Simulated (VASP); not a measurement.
A run of VASP 6.6.1 is set up as follows.

INCAR

```
ALGO = Normal ; EDIFF = 1E-6
EDIFFG = -0.01 ; ENCUT = 600
GGA = PE ; IBRION = 2
ISIF = 3 ; ISMEAR = 0
LASPH = True ; LCHARG = False
LREAL = False ; LWAVE = False
NELM = 100 ; NSW = 100
PREC = Accurate ; SIGMA = 0.1
```

File KPOINTS:

```
k-points
0
Gamma
  24 24 12
```

File POSCAR:

```
CuW
1.0
    2.7111527083      0.0000000000      0.0000000000
   -1.3555763541      2.3479271189      0.0000000000
    0.0000000000      0.0000000000      4.5375758255
Cu W
1 1
Direct
    0.0000000000      0.0000000000      0.0000000000
    0.6666666667      0.3333333333      0.5000000000
```

Potentials or basis: VASP PAW PBE potentials, release 64 (Cu, W_sv).

Launch:

```console
$ cat potpaw_PBE.64/Cu/POTCAR potpaw_PBE.64/W_sv/POTCAR > POTCAR
$ mpirun -np 1 vasp_std > vasp.out
```

Question: Estimate the relaxed cell.

Answer: a = 2.711 Å, b = 2.711 Å, c = 4.555 Å, α = 90.00°, β = 90.00°, γ = 120.00°.

Question: Estimate the space group after relaxing (to 0.05 Å).

Answer: P-6m2 (No. 187).

Question: Predict the relaxed volume.

Answer: 14.50 Å³/atom.

Final structure:
```
Cu W
1.0
     2.71102    0.00000    0.00000
    -1.35551    2.34781    0.00000
     0.00000    0.00000    4.55517
Cu W
1 1
Direct
  0.00000 0.00000 0.00000
  0.66667 0.33333 0.50000
```

Run time: the PBE cell relaxation behind this (2 atoms in its input) took 7.3 min of wall time on one MPI rank of Intel Xeon Platinum 8488C (Sapphire Rapids). The host was shared with other jobs, which can slow a run.
